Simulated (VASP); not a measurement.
# CuO (C2/c) in VASP: single point with PBE+U

Aim: the single point of CuO with PBE+U.

All numbers are computed with VASP 6.6.1; they aren't measurements. Logs are shortened: lines on timing, memory, paths and dates and some standing lists are left out, and cuts for length are marked.

### Step 1. The cell of the first run

Symmetry: C2/c, No. 15, monoclinic system. Conventional cell: a = 4.683 Å, b = 3.420 Å, c = 5.124 Å, α = 90.00°, β = 99.71°, γ = 90.00°. Within 2.9 Å of O (site symmetry 2) lie 6 Cu at 1.95 to 2.78 Å and 6 O at 2.62 to 2.90 Å. Within 2.6 Å of Cu (site symmetry -1) lie 4 O at 1.95 to 1.96 Å.

### Step 2. Single point, PBE+U, collinear spin

Input file INCAR:

```
PREC = Accurate
ENCUT = 820
EDIFF = 1E-6
ISMEAR = -1
SIGMA = 0.1
LREAL = F
LASPH = T
NELM = 200
ALGO = Normal
ISIF = 2
LWAVE = F
LCHARG = T
ISPIN = 2
MAGMOM = 0 0 1 -1
LORBIT = 11
LMAXMIX = 4
LDAU = T
LDAUTYPE = 2
LDAUL = -1 2
LDAUU = 0 4
LDAUJ = 0 0
LDAUPRINT = 1
GGA = PE
LELF = T
LVHAR = T
NBANDS = 37
GGA_COMPAT = F
```

Input file KPOINTS:

```
regular mesh
0
Gamma
  7 7 4
```

Input file POSCAR:

```
CuO
1.0
    2.3415000000     -1.7101500000      0.0000000000
    2.3415000000      1.7101500000      0.0000000000
   -0.8640400000      0.0000000000      5.0511300000
O Cu
2 2
Direct
    0.5830000000      0.4170000000      0.2500000000
    0.4170000000      0.5830000000      0.7500000000
    0.0000000000      0.5000000000      0.0000000000
    0.5000000000      0.0000000000      0.5000000000
```

Potentials or basis: VASP PAW PBE potentials, release 64 (O, Cu_sv_GW).

Command:

```sh
$ cat potpaw_PBE.64/O/POTCAR potpaw_PBE.64/Cu_sv_GW/POTCAR > POTCAR
$ mpirun -np 1 vasp_std > vasp.out
```

OUTCAR:

```text
PREC = Accurate
   ENCUT = 820
   EDIFF = 1E-6
   ISMEAR = -1
   LREAL = F
   LASPH = T
   NELM = 200
   ISIF = 2
   ISPIN = 2
   LORBIT = 11
   GGA = PE

 ion  position               nearest neighbor table
   1  0.583  0.417  0.250-   4 1.95   3 1.95   4 1.96   3 1.96
   2  0.417  0.583  0.750-   3 1.95   4 1.95   4 1.96   3 1.96
   3  0.000  0.500  0.000-   1 1.95   2 1.95   2 1.96   1 1.96
   4  0.500  0.000  0.500-   2 1.95   1 1.95   2 1.96   1 1.96

  LATTYP: Found a base centered monoclinic cell.
 ALAT       =     4.6830000000
 B/A-ratio  =     0.7303651505
 C/A-ratio  =     1.0942767383
 COS(beta)  =    -0.1686096874

  Lattice vectors:

 A1 = (   2.3415000000,  -1.7101500000,   0.0000000000)
 A2 = (   2.3415000000,   1.7101500000,   0.0000000000)
 A3 = (  -0.8640400000,   0.0000000000,   5.0511300000)

Analysis of symmetry for initial positions (statically):
=====================================================================
 Subroutine PRICEL returns:
 Original cell was already a primitive cell.

 Routine SETGRP: Setting up the symmetry group for a
 base centered monoclinic supercell.

 Subroutine GETGRP returns: Found  4 space group operations
 (whereof  2 operations were pure point group operations)
 out of a pool of  4 trial point group operations.

The static configuration has the point symmetry S_2 .
 The point group associated with its full space group is C_2h.

Analysis of symmetry for dynamics (positions and initial velocities):
=====================================================================
 Subroutine PRICEL returns:
 Original cell was already a primitive cell.

 Routine SETGRP: Setting up the symmetry group for a
 base centered monoclinic supercell.

 Subroutine GETGRP returns: Found  4 space group operations
 (whereof  2 operations were pure point group operations)
 out of a pool of  4 trial point group operations.

The dynamic configuration has the point symmetry S_2 .
 The point group associated with its full space group is C_2h.

Analysis of structural, dynamic, and magnetic symmetry:
=====================================================================
 Subroutine PRICEL returns:
 Original cell was already a primitive cell.

 Routine SETGRP: Setting up the symmetry group for a
 base centered monoclinic supercell.

 Subroutine GETGRP returns: Found  4 space group operations
 (whereof  2 operations were pure point group operations)
 out of a pool of  4 trial point group operations.

The overall configuration has the point symmetry S_2 .
 The point group associated with its full space group is C_2h.

 Subroutine INISYM returns: Found  4 space group operations
 (whereof  2 operations are pure point group operations),
 and found     1 'primitive' translations

----------------------------------------------------------------------------------------

                                     Primitive cell

  volume of cell :      40.4526

[... 146 lines left out ...]

spin component  2

  0.9271 -0.0357  0.0109  0.0381 -0.0124
 -0.0357  0.7578  0.0029  0.2595 -0.0850
  0.0109  0.0029  0.9488 -0.0025 -0.0005
  0.0381  0.2595 -0.0025  0.5884  0.1185
 -0.0124 -0.0850 -0.0005  0.1185  0.9087

 occupancies and eigenvectors

  o =  0.3562  v =  0.0000  0.0000  0.0000  0.0000  0.0000 -0.0931 -0.5656  0.0075  0.7784 -0.2561      0.0000  0.0000  0.0000  0.0000  0.0000  0.0000  0.0000  0.0000  0.0000  0.0000
  o =  0.9249  v =  0.0000  0.0000  0.0000  0.0000  0.0000  0.8633  0.1960 -0.3988  0.2149 -0.1050      0.0000  0.0000  0.0000  0.0000  0.0000  0.0000  0.0000  0.0000  0.0000  0.0000
  o =  0.9290  v =  0.8606  0.1973 -0.4105  0.1981 -0.1130  0.0000  0.0000  0.0000  0.0000  0.0000      0.0000  0.0000  0.0000  0.0000  0.0000  0.0000  0.0000  0.0000  0.0000  0.0000
  o =  0.9468  v = -0.0928 -0.0142 -0.1135 -0.3460 -0.9266  0.0000  0.0000  0.0000  0.0000  0.0000      0.0000  0.0000  0.0000  0.0000  0.0000  0.0000  0.0000  0.0000  0.0000  0.0000
  o =  0.9473  v =  0.0000  0.0000  0.0000  0.0000  0.0000  0.0953 -0.6963 -0.3822 -0.5609 -0.2130      0.0000  0.0000  0.0000  0.0000  0.0000  0.0000  0.0000  0.0000  0.0000  0.0000
  o =  0.9477  v =  0.0000  0.0000  0.0000  0.0000  0.0000  0.1522 -0.3223 -0.0253  0.0901  0.9296      0.0000  0.0000  0.0000  0.0000  0.0000  0.0000  0.0000  0.0000  0.0000  0.0000
  o =  0.9478  v =  0.1388 -0.8055 -0.3497 -0.4139  0.1958  0.0000  0.0000  0.0000  0.0000  0.0000      0.0000  0.0000  0.0000  0.0000  0.0000  0.0000  0.0000  0.0000  0.0000  0.0000
  o =  0.9542  v = -0.4659  0.2556 -0.8342  0.1018  0.1069  0.0000  0.0000  0.0000  0.0000  0.0000      0.0000  0.0000  0.0000  0.0000  0.0000  0.0000  0.0000  0.0000  0.0000  0.0000
  o =  0.9546  v =  0.0000  0.0000  0.0000  0.0000  0.0000 -0.4623  0.2303 -0.8332  0.1587  0.1175      0.0000  0.0000  0.0000  0.0000  0.0000  0.0000  0.0000  0.0000  0.0000  0.0000
  o =  0.9812  v =  0.1204  0.4968  0.0219 -0.8120  0.2809  0.0000  0.0000  0.0000  0.0000  0.0000      0.0000  0.0000  0.0000  0.0000  0.0000  0.0000  0.0000  0.0000  0.0000  0.0000

atom =   4  type =  2  l = 2

 onsite density matrix

spin component  1

  0.9271 -0.0357 -0.0109 -0.0381  0.0124
 -0.0357  0.7578 -0.0029 -0.2595  0.0850
 -0.0109 -0.0029  0.9488 -0.0025 -0.0005
 -0.0381 -0.2595 -0.0025  0.5884  0.1185
  0.0124  0.0850 -0.0005  0.1185  0.9087

spin component  2

  0.9358 -0.0020 -0.0092  0.0068 -0.0025
 -0.0020  0.9557 -0.0005  0.0141 -0.0052
 -0.0092 -0.0005  0.9491  0.0003 -0.0014
  0.0068  0.0141  0.0003  0.9691 -0.0075
 -0.0025 -0.0052 -0.0014 -0.0075  0.9494

 occupancies and eigenvectors

  o =  0.3562  v =  0.0931  0.5656  0.0075  0.7784 -0.2561  0.0000  0.0000  0.0000  0.0000  0.0000      0.0000  0.0000  0.0000  0.0000  0.0000  0.0000  0.0000  0.0000  0.0000  0.0000
  o =  0.9249  v =  0.8633  0.1960  0.3988 -0.2149  0.1050  0.0000  0.0000  0.0000  0.0000  0.0000      0.0000  0.0000  0.0000  0.0000  0.0000  0.0000  0.0000  0.0000  0.0000  0.0000
  o =  0.9290  v =  0.0000  0.0000  0.0000  0.0000  0.0000  0.8606  0.1973  0.4105 -0.1981  0.1130      0.0000  0.0000  0.0000  0.0000  0.0000  0.0000  0.0000  0.0000  0.0000  0.0000
  o =  0.9468  v =  0.0000  0.0000  0.0000  0.0000  0.0000  0.0928  0.0142 -0.1135 -0.3460 -0.9266      0.0000  0.0000  0.0000  0.0000  0.0000  0.0000  0.0000  0.0000  0.0000  0.0000
  o =  0.9473  v = -0.0953  0.6963 -0.3822 -0.5609 -0.2130  0.0000  0.0000  0.0000  0.0000  0.0000      0.0000  0.0000  0.0000  0.0000  0.0000  0.0000  0.0000  0.0000  0.0000  0.0000
  o =  0.9477  v = -0.1522  0.3223 -0.0253  0.0901  0.9296  0.0000  0.0000  0.0000  0.0000  0.0000      0.0000  0.0000  0.0000  0.0000  0.0000  0.0000  0.0000  0.0000  0.0000  0.0000
  o =  0.9478  v =  0.0000  0.0000  0.0000  0.0000  0.0000  0.1388 -0.8055  0.3497  0.4139 -0.1958      0.0000  0.0000  0.0000  0.0000  0.0000  0.0000  0.0000  0.0000  0.0000  0.0000
  o =  0.9542  v =  0.0000  0.0000  0.0000  0.0000  0.0000  0.4659 -0.2556 -0.8342  0.1018  0.1069      0.0000  0.0000  0.0000  0.0000  0.0000  0.0000  0.0000  0.0000  0.0000  0.0000
  o =  0.9546  v = -0.4623  0.2303  0.8332 -0.1587 -0.1175  0.0000  0.0000  0.0000  0.0000  0.0000      0.0000  0.0000  0.0000  0.0000  0.0000  0.0000  0.0000  0.0000  0.0000  0.0000
  o =  0.9812  v =  0.0000  0.0000  0.0000  0.0000  0.0000 -0.1204 -0.4968  0.0219 -0.8120  0.2809      0.0000  0.0000  0.0000  0.0000  0.0000  0.0000  0.0000  0.0000  0.0000  0.0000

 number of electron      49.9999994 magnetization      -0.0000000

 Free energy of the ion-electron system (eV)
  ---------------------------------------------------
  ext. energy  EPLUGINS =         0.00000000
  ---------------------------------------------------
  free energy    TOTEN  =       -16.62903217 eV

  energy without entropy =      -16.62761073  energy(sigma->0) =      -16.62832145

 E-fermi :   5.7309     XC(G=0): -12.2523

 val. band max:        5.3307992782   @ k =   0.0000   0.0000   0.0000
 cond. band min:       6.1181273764   @ k =   0.2857   0.1429   0.5000
 fundamental gap:      0.7873280982
 Fermi energy:         5.7309038167

 spin component 1

 k-point     1 :       0.0000    0.0000    0.0000
  band No.  band energies     occupation
      1    -107.1619      1.00000
      2    -106.3278      1.00000
      3     -64.9079      1.00000
      4     -64.8826      1.00000
      5     -63.8270      1.00000
      6     -63.8193      1.00000
[... 1913 lines left out ...]
     36      23.9466      0.00000
     37      25.8261      0.00000

 [... further k-points ...]

------------------------ aborting loop because EDIFF is reached ----------------------------------------

  FORCE on cell =-STRESS in cart. coord.  units (eV):
  Direction    XX          YY          ZZ          XY          YZ          ZX
  --------------------------------------------------------------------------------------
  -------------------------------------------------------------------------------------
  Total        1.2481526      1.3586634      1.5651183      0.0000000      0.0000000     -0.0626523
  in kB       49.4346368     53.8115579     61.9884600      0.0000000      0.0000000     -2.4814215
  external PRESSURE =      55.0782182 kB  Pullay stress =       0.0000000 kB

 VOLUME and BASIS-vectors are now :
 -----------------------------------------------------------------------------
  energy-cutoff  :      820.00
  volume of cell :       40.45
      direct lattice vectors                 reciprocal lattice vectors
     2.341500000 -1.710150000  0.000000000     0.213538330 -0.292372014  0.036527601
     2.341500000  1.710150000  0.000000000     0.213538330  0.292372014  0.036527601
    -0.864040000  0.000000000  5.051130000     0.000000000  0.000000000  0.197975503

 POSITION                                       TOTAL-FORCE (eV/Angst)
 -----------------------------------------------------------------------------------
      2.12549     -0.28388      1.26278         0.000000      0.021005      0.000000
      1.69347      0.28388      3.78835        -0.000000     -0.021005      0.000000
      1.17075      0.85508      0.00000         0.000000     -0.000000      0.000000
      0.73873     -0.85508      2.52556         0.000000     -0.000000      0.000000
 -----------------------------------------------------------------------------------
    total drift:                               -0.000000     -0.000000      0.000000

  FREE ENERGIE OF THE ION-ELECTRON SYSTEM (eV)
  ---------------------------------------------------
  free  energy   TOTEN  =       -16.6290321652 eV

  energy  without entropy=      -16.6276107321  energy(sigma->0) =      -16.62832145

 total charge

# of ion       s       p       d       f       tot
--------------------------------------------------
    1        1.557   3.442   0.000   0.000   5.000
    2        1.557   3.442   0.000   0.000   5.000
    3        2.241   6.370   8.864   0.013  17.488
    4        2.241   6.370   8.864   0.013  17.488
--------------------------------------------------
tot          7.597  19.625  17.727   0.026  44.975

 magnetization (x)

# of ion       s       p       d       f       tot
--------------------------------------------------
    1        0.000   0.000   0.000   0.000   0.000
    2        0.000   0.000   0.000   0.000   0.000
    3       -0.004  -0.007   0.628   0.000   0.618
    4        0.004   0.007  -0.628  -0.000  -0.618
--------------------------------------------------
tot          0.000   0.000   0.000   0.000   0.000
```

It took 3.3 min on 1 thread of Intel Xeon 6975P-C (Granite Rapids), shared host; peak memory 0.41 GiB.

What came out:

```yaml
Free_energy: -16.6290 eV
Pressure: 5.5 GPa
Largest_force: 0.021 eV/Å
Band_gap_on_the_k_mesh: 0.79 eV (least direct gap 1.03 eV)
Net_moment: 0.00 μB per cell
Site_moments: O +0.00; Cu +0.62, -0.62 μB
Valence_electrons_inside_the_program's_atomic_spheres: O 5.00; Cu 17.49
```

Forces in eV/Å, atoms in the order of the input:
```
O    0.000  0.021  0.000
O    0.000 -0.021  0.000
Cu   0.000  0.000  0.000
Cu   0.000  0.000  0.000
```

Stress tensor (GPa, compression positive):
```
 4.94  0.00 -0.25
 0.00  5.38  0.00
-0.25  0.00  6.20
```

Levels at points of the mesh, in eV from the valence-band top:
Spin up:
```
           k point  band 23  band 24  band 25  band 26  band 27  band 28
(0.00, 0.00, 0.00)    -2.31    -1.97     0.00     1.91     2.07     6.49
(0.00, 0.00, 0.50)    -1.59    -1.57    -0.36     1.77     4.26     4.36
```
Spin down:
| k point | band 22 | band 23 | band 24 | band 25 | band 26 | band 27 | band 28 | band 29 |
| --- | --- | --- | --- | --- | --- | --- | --- | --- |
| (0.00, 0.00, 0.00) | -2.49 | -2.31 | -1.97 | 0.00 | 1.91 | 2.07 | 6.49 | 8.62 |
| (0.00, 0.00, 0.50) | -2.87 | -1.59 | -1.57 | -0.36 | 1.77 | 4.26 | 4.36 | 12.08 |

Eigenvalues of the final occupation matrices:
| site | spin | trace | eigenvalues |
| --- | --- | --- | --- |
| site 3 d | 1 | 4.76 | 0.93 0.95 0.95 0.95 0.98 |
| site 3 d | 2 | 4.13 | 0.36 0.92 0.95 0.95 0.95 |
| site 4 d | 1 | 4.13 | 0.36 0.92 0.95 0.95 0.95 |
| site 4 d | 2 | 4.76 | 0.93 0.95 0.95 0.95 0.98 |

Caveat: the cell stands under pressure; semilocal functionals underestimate gaps, and a narrow one can read as zero. A k mesh can miss the band edges.
